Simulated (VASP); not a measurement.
# MgO (Fm-3m) in VASP: further runs

MgO is run at these levels: PBE; tasks: single point.

All numbers are computed with VASP 6.6.1; they aren't measurements. Logs are shortened: lines on timing, memory, paths and dates and some standing lists are left out, and cuts for length are marked.

## (1) The cell of the first run

The structure is cubic, space group Fm-3m (No. 225). Conventional cell: a = 4.217 Å, b = 4.217 Å, c = 4.217 Å, α = 90.00°, β = 90.00°, γ = 90.00°. Mg (site symmetry m-3m) has 6 O at 2.11 Å within 2.8 Å. O (site symmetry m-3m) has 6 Mg at 2.11 Å within 2.8 Å.

## (2) Single point, PBE

INCAR

```
SYSTEM = MgO
PREC = Accurate
ENCUT = 840
EDIFF = 1E-6
ISMEAR = 0
SIGMA = 0.02
LREAL = .False.
LASPH = .True.
NELM = 120
ALGO = Normal
ISIF = 2
LWAVE = .False.
LCHARG = .False.
GGA = PE
NBANDS = 15
GGA_COMPAT = .False.
```

KPOINTS

```
regular mesh
0
Gamma
  16 16 16
  0 0 0
```

POSCAR

```
MgO
1.0
    0.0000000000      2.1085000000      2.1085000000
    2.1085000000      0.0000000000      2.1085000000
    2.1085000000      2.1085000000      0.0000000000
Mg O
1 1
Direct
    0.0000000000      0.0000000000      0.0000000000
    0.5000000000      0.5000000000      0.5000000000
```

Potentials or basis: VASP PAW PBE potentials, release 64 (Mg_sv, O).

On the command line:

```bash
$ cat potpaw_PBE.64/Mg_sv/POTCAR potpaw_PBE.64/O/POTCAR > POTCAR
$ mpirun -np 1 vasp_std > vasp.out
```

OUTCAR:

```text
SYSTEM = MgO
   PREC = Accurate
   ENCUT = 840
   EDIFF = 1E-6
   ISMEAR = 0
   LREAL = .False.
   LASPH = .True.
   NELM = 120
   ISIF = 2
   GGA = PE

 ion  position               nearest neighbor table
   1  0.000  0.000  0.000-   2 2.11   2 2.11   2 2.11   2 2.11   2 2.11   2 2.11
   2  0.500  0.500  0.500-   1 2.11   1 2.11   1 2.11   1 2.11   1 2.11   1 2.11

  LATTYP: Found a face centered cubic cell.
 ALAT       =     4.2170000000

  Lattice vectors:

 A1 = (   0.0000000000,   2.1085000000,   2.1085000000)
 A2 = (   2.1085000000,   0.0000000000,   2.1085000000)
 A3 = (   2.1085000000,   2.1085000000,   0.0000000000)

Analysis of symmetry for initial positions (statically):
=====================================================================
 Subroutine PRICEL returns:
 Original cell was already a primitive cell.

 Routine SETGRP: Setting up the symmetry group for a
 face centered cubic supercell.

 Subroutine GETGRP returns: Found 48 space group operations
 (whereof 48 operations were pure point group operations)
 out of a pool of 48 trial point group operations.

The static configuration has the point symmetry O_h .

Analysis of symmetry for dynamics (positions and initial velocities):
=====================================================================
 Subroutine PRICEL returns:
 Original cell was already a primitive cell.

 Routine SETGRP: Setting up the symmetry group for a
 face centered cubic supercell.

 Subroutine GETGRP returns: Found 48 space group operations
 (whereof 48 operations were pure point group operations)
 out of a pool of 48 trial point group operations.

The dynamic configuration has the point symmetry O_h .

 Subroutine INISYM returns: Found 48 space group operations
 (whereof 48 operations are pure point group operations),
 and found     1 'primitive' translations

----------------------------------------------------------------------------------------

                                     Primitive cell

  volume of cell :      18.7478

  direct lattice vectors                    reciprocal lattice vectors
     0.000000000  2.108500000  2.108500000    -0.237135404  0.237135404  0.237135404
     2.108500000  0.000000000  2.108500000     0.237135404 -0.237135404  0.237135404
     2.108500000  2.108500000  0.000000000     0.237135404  0.237135404 -0.237135404

  length of vectors
     2.981869296  2.981869296  2.981869296     0.410730569  0.410730569  0.410730569

  position of ions in fractional coordinates (direct lattice)
     0.000000000  0.000000000  0.000000000
     0.500000000  0.500000000  0.500000000

  ion indices of the primitive-cell ions
   primitive index   ion index
                 1           1
                 2           2

----------------------------------------------------------------------------------------

 KPOINTS: regular mesh

Automatic generation of k-mesh.
 Grid dimensions read from file:
 generate k-points for:   16   16   16

 Generating k-lattice:

  Cartesian coordinates                     Fractional coordinates (reciprocal lattice)
    -0.014820963  0.014820963  0.014820963     0.062500000  0.000000000  0.000000000
     0.014820963 -0.014820963  0.014820963     0.000000000  0.062500000  0.000000000
     0.014820963  0.014820963 -0.014820963     0.000000000  0.000000000  0.062500000

  Length of vectors
     0.025670661  0.025670661  0.025670661

  Shift w.r.t. Gamma in fractional coordinates (k-lattice)
     0.000000000  0.000000000  0.000000000

 Subroutine IBZKPT returns following result:
 ===========================================

 Found    145 irreducible k-points:

 Following reciprocal coordinates:
            Coordinates               Weight
  0.000000  0.000000  0.000000      1.000000
  0.062500  0.000000  0.000000      8.000000
  0.125000  0.000000  0.000000      8.000000
  0.187500  0.000000  0.000000      8.000000
  0.250000  0.000000  0.000000      8.000000
  0.312500  0.000000  0.000000      8.000000
[... 16 lines left out ...]
 -0.125000  0.062500  0.000000     24.000000
 -0.062500  0.062500  0.000000     12.000000
 [... further k-points ...]
   k-points           NKPTS =    145   k-points in BZ     NKDIM =    145   number of bands    NBANDS=     15
   number of dos      NEDOS =    301   number of ions     NIONS =      2
   total plane-waves  NPLWV =  21952
   dimension x,y,z NGX =    28 NGY =   28 NGZ =   28
   dimension x,y,z NGXF=    56 NGYF=   56 NGZF=   56
   ions per type =               1   1
   NGX,Y,Z   is equivalent  to a cutoff of  15.61, 15.61, 15.61 a.u.
   NGXF,Y,Z  is equivalent  to a cutoff of  31.22, 31.22, 31.22 a.u.
 SYSTEM =  MgO
   PREC   = accura    normal or accurate (medium, high low for compatibility)
   ISTART =      0    job   : 0-new  1-cont  2-samecut
   ICHARG =      2    charge: 1-file 2-atom 10-const
   ISPIN  =      1    spin polarized calculation?
   LNONCOLLINEAR =      F non collinear calculations
   LSORBIT =      F    spin-orbit coupling
   LASPH  =      T    aspherical Exc in radial PAW
   ENCUT  =  840.0 eV  61.74 Ry    7.86 a.u.   7.05  7.05  7.05*2*pi/ulx,y,z
   NELM   =    120;   NELMIN=  2; NELMDL= -5     # of ELM steps
   EDIFF  = 0.1E-05   stopping-criterion for ELM
   LREAL  =      F    real-space projection
   EDIFFG = 0.1E-04   stopping-criterion for IOM
   NSW    =      0    number of steps for IOM
   IBRION =     -1    ionic relax: 0-MD 1-quasi-New 2-CG
   NFREE  =      0    steps in history (QN), initial steepest desc. (CG)
   ISIF   =      2    stress and relaxation
   ISYM   =      2    0-nonsym 1-usesym 2-fastsym
   POTIM  = 0.5000    time-step for ionic-motion
   TEBEG  =    0.0;   TEEND  =   0.0 temperature during run
   PSTRESS=    0.0 pullay stress
   NELECT =      16.0000    total number of electrons
   NUPDOWN=      -1.0000    fix difference up-down
   EMIN   =  10.00;   EMAX   =-10.00  energy-range for DOS
   EFERMI =   0.00;   METHOD = LEGACY
   ISMEAR =     0;   SIGMA  =   0.02  broadening in eV -4-tet -1-fermi 0-gaus
   EFERMI_NEDOS =   21; number of points for ismear=-14 and -15
   IALGO  =     38    algorithm
   IMIX   =      4    mixing-type and parameters
     AMIX     =   0.40;   BMIX     =  1.00
     AMIX_MAG =   1.60;   BMIX_MAG =  1.00
  volume/ion in A,a.u.               =       9.37        63.26
  Fermi-wavevector in a.u.,A,eV,Ry     =   1.552856  2.934473 32.808574  2.411362
  Thomas-Fermi vector in A             =   2.657171
   LORBIT       =      0    0 simple, 1 ext, 2 COOP (PROOUT), +10 PAW based schemes
   GGA     = PE    functional components
   LHFCALC =     F    Hartree Fock is set to
   AEXX    =    0.0000 exact exchange contribution
   IVDW    =     0    specifies the selected vdW correction
   LEPSILON=     F    determine dielectric tensor
   LRPA    =     F    only Hartree local field effects (RPA)
 non-spin polarized calculation
 Gauss-broadening in eV      SIGMA  =   0.02
  energy-cutoff  :      840.00
  volume of cell :       18.75
 maximum number of plane-waves:      1056
   NGX = 15   NGY = 15   NGZ = 15

 number of electron      15.9999995 magnetization

 Free energy of the ion-electron system (eV)
  ---------------------------------------------------
  ext. energy  EPLUGINS =         0.00000000
  ---------------------------------------------------
  free energy    TOTEN  =       -11.87682174 eV

  energy without entropy =      -11.87682174  energy(sigma->0) =      -11.87682174

 E-fermi :   3.1462     XC(G=0): -11.3734

 val. band max:        2.8901581899   @ k =   0.0000   0.0000   0.0000
 cond. band min:       7.5958991811   @ k =   0.0000   0.0000   0.0000
 fundamental gap:      4.7057409913
 Fermi energy:         3.1462147040

 k-point     1 :       0.0000    0.0000    0.0000
  band No.  band energies     occupation
      1     -69.3901      2.00000
      2     -36.1152      2.00000
      3     -36.1152      2.00000
      4     -36.1152      2.00000
      5     -14.3404      2.00000
      6       2.8902      2.00000
      7       2.8902      2.00000
      8       2.8902      2.00000
      9       7.5959      0.00000
     10      18.6762      0.00000
     11      18.6762      0.00000
     12      18.6762      0.00000
     13      22.5799      0.00000
     14      24.3569      0.00000
     15      24.3569      0.00000

 k-point     2 :       0.0625    0.0000    0.0000
  band No.  band energies     occupation
      1     -69.3895      2.00000
      2     -36.1184      2.00000
      3     -36.1155      2.00000
      4     -36.1155      2.00000
      5     -14.2977      2.00000
      6       2.6144      2.00000
      7       2.8632      2.00000
      8       2.8632      2.00000
      9       7.8643      0.00000
     10      18.0684      0.00000
     11      18.7737      0.00000
     12      18.7737      0.00000
     13      23.3779      0.00000
     14      24.0051      0.00000
     15      24.0051      0.00000

 k-point     3 :       0.1250    0.0000    0.0000
  band No.  band energies     occupation
      1     -69.3886      2.00000
      2     -36.1278      2.00000
      3     -36.1164      2.00000
      4     -36.1164      2.00000
      5     -14.1737      2.00000
      6       1.9395      2.00000
      7       2.7875      2.00000
      8       2.7875      2.00000
      9       8.5093      0.00000
     10      16.9982      0.00000
     11      19.0336      0.00000
     12      19.0336      0.00000
     13      23.3954      0.00000
     14      23.3954      0.00000
     15      24.7409      0.00000
[... 343 lines left out ...]
 k-point    23 :      -0.1250    0.0625    0.0000
  band No.  band energies     occupation
      1     -69.3880      2.00000
      2     -36.1333      2.00000
      3     -36.1195      2.00000
      4     -36.1161      2.00000
      5     -14.0818      2.00000
      6       1.5706      2.00000
      7       2.6249      2.00000
      8       2.7733      2.00000
      9       8.9296      0.00000
     10      16.4552      0.00000
     11      19.1078      0.00000
     12      19.2718      0.00000
     13      22.5008      0.00000
     14      23.6776      0.00000
     15      25.4697      0.00000

 k-point    24 :      -0.0625    0.0625    0.0000
  band No.  band energies     occupation
      1     -69.3891      2.00000
      2     -36.1230      2.00000
      3     -36.1173      2.00000
      4     -36.1154      2.00000
      5     -14.2281      2.00000
      6       2.2475      2.00000
      7       2.7633      2.00000
      8       2.8434      2.00000
      9       8.2529      0.00000
     10      17.3795      0.00000
     11      18.9089      0.00000
     12      18.9374      0.00000
     13      23.2114      0.00000
     14      24.0020      0.00000
     15      24.3464      0.00000

 [... further k-points ...]

------------------------ aborting loop because EDIFF is reached ----------------------------------------

  FORCE on cell =-STRESS in cart. coord.  units (eV):
  Direction    XX          YY          ZZ          XY          YZ          ZX
  --------------------------------------------------------------------------------------
  -------------------------------------------------------------------------------------
  Total        0.4901001      0.4901001      0.4901001      0.0000000      0.0000000      0.0000000
  in kB       41.8836544     41.8836544     41.8836544      0.0000000      0.0000000      0.0000000
  external PRESSURE =      41.8836544 kB  Pullay stress =       0.0000000 kB

 VOLUME and BASIS-vectors are now :
 -----------------------------------------------------------------------------
  energy-cutoff  :      840.00
  volume of cell :       18.75
      direct lattice vectors                 reciprocal lattice vectors
     0.000000000  2.108500000  2.108500000    -0.237135404  0.237135404  0.237135404
     2.108500000  0.000000000  2.108500000     0.237135404 -0.237135404  0.237135404
     2.108500000  2.108500000  0.000000000     0.237135404  0.237135404 -0.237135404

 POSITION                                       TOTAL-FORCE (eV/Angst)
 -----------------------------------------------------------------------------------
      0.00000      0.00000      0.00000        -0.000000     -0.000000     -0.000000
      2.10850      2.10850      2.10850         0.000000      0.000000      0.000000
 -----------------------------------------------------------------------------------
    total drift:                                0.000000      0.000000      0.000000

  FREE ENERGIE OF THE ION-ELECTRON SYSTEM (eV)
  ---------------------------------------------------
  free  energy   TOTEN  =       -11.8768217431 eV

  energy  without entropy=      -11.8768217431  energy(sigma->0) =      -11.87682174
```

Run time: 84 s. Hardware: 1 thread of Intel Xeon Platinum 8375C at 2.90GHz (Ice Lake), shared host; peak memory 0.2 GiB.

Results:

```yaml
Free_energy: -11.8768 eV
Pressure: 4.2 GPa
Band_gap_on_the_k_mesh: 4.71 eV
```

Caveat: the cell stands under pressure.

## (3) Single point, PBE

INCAR

```
ALGO = Normal ; EDIFF = 1E-6
ENCUT = 840 ; GGA = PE
GGA_COMPAT = False ; ISIF = 2
ISMEAR = 0 ; LASPH = True
LCHARG = False ; LREAL = False
LWAVE = False ; NBANDS = 15
NELM = 120 ; PREC = Accurate
SIGMA = 0.02
```

KPOINTS

```
k-points
0
Gamma
  8 8 8
```

POSCAR is that of step 2.

Potentials or basis: VASP PAW PBE potentials, release 64 (Mg_sv, O).

On the command line:

```bash
$ cat potpaw_PBE.64/Mg_sv/POTCAR potpaw_PBE.64/O/POTCAR > POTCAR
$ mpirun -np 1 vasp_std > vasp.out
```

Wall time 17 s (1 thread of Intel Xeon Platinum 8259CL at 2.50GHz (Skylake/Cascade Lake), shared host); peak memory 0.15 GiB.

The run converged. Its results:

```
Free energy            : -11.8768 eV
Pressure               : 4.2 GPa
Band gap on the k mesh : 4.71 eV
```

Levels at points of the mesh, in eV from the valence-band top:
| k point | band 5 | band 6 | band 7 | band 8 | band 9 | band 10 | band 11 | band 12 |
| --- | --- | --- | --- | --- | --- | --- | --- | --- |
| (0.00, 0.00, 0.00) | -17.23 | 0.00 | 0.00 | 0.00 | 4.71 | 15.79 | 15.79 | 15.79 |
| (0.50, 0.00, 0.00) | -15.93 | -4.59 | -0.65 | -0.65 | 7.88 | 12.58 | 16.30 | 16.30 |
| (0.50, 0.50, 0.00) | -15.71 | -4.04 | -1.33 | -1.33 | 9.12 | 9.96 | 13.07 | 18.94 |

Caveat: the cell stands under pressure.
